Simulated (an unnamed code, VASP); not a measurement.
## LaAgS2 in VASP and in the unnamed code

```
Ag La S
1.0
     2.16199    1.24822    5.79851
    -2.16199    1.24822    5.79851
     0.00000   -2.49645    5.79851
Ag La S
1 1 2
Cartesian
  2.1620 1.2482 5.7985
  0.0000 0.0000 8.6978
  0.0000 0.0000 4.3777
  0.0000 0.0000 13.0179
```

Change from the starting cell: epitaxial_xy strain +1.5%.

Alike in both runs: task single point; functional r2SCAN; k mesh 8 × 8 × 8; no spin polarisation.

|  | VASP | unnamed code |
| --- | --- | --- |
| version | VASP 6.6.1 | unnamed code |
| potentials or method | VASP PAW PBE potentials, release 64 (Ag, La, S) | plane waves, PAW |
| plane-wave cutoff (eV) | 520 | 500 |
| occupations | gaussian, width 0.01 eV | fixed |
| valence electrons in the cell | 34 | 42 |

The unnamed code gave:

| Item | Value |
| --- | --- |
| gap on the k mesh at the Fermi level (eV) | 2.60 |
| pressure (GPa) | -1.1 |
| traceless stress, the component that is largest in VASP (GPa) | 1.06 |

Q: Estimate VASP's values.

A: gap on the k mesh at the Fermi level (eV): 2.61; pressure (GPa): -1.2; traceless stress, the component that is largest in VASP (GPa): 1.10.

VASP's potentials were made for PBE, not for r2SCAN. VASP's potentials hold 34 valence electrons a cell and the unnamed code's 42, so a difference there can come from the potentials and not from the codes.

Spin-orbit coupling is off throughout.

Run times:

|  | VASP | unnamed code |
| --- | --- | --- |
| wall time | not given | 12 s |
| run on | 1 core | 4 threads |
| processor | AMD EPYC 9R45 (Zen 5) | AMD EPYC (Zen 3) |
| launch command | `mpirun -np 1 vasp_std > vasp.out` | `dft run input.yaml --threads 4 --pin off --max-ram 4608MiB --backend cpu --events-out ev --progress --plain --runs-dir out` |

Each time is that of a single run on a host shared with other jobs, which can slow it. A run may also have computed things that aren't shown. The unnamed code was a development build. These times show the scale of the cost.
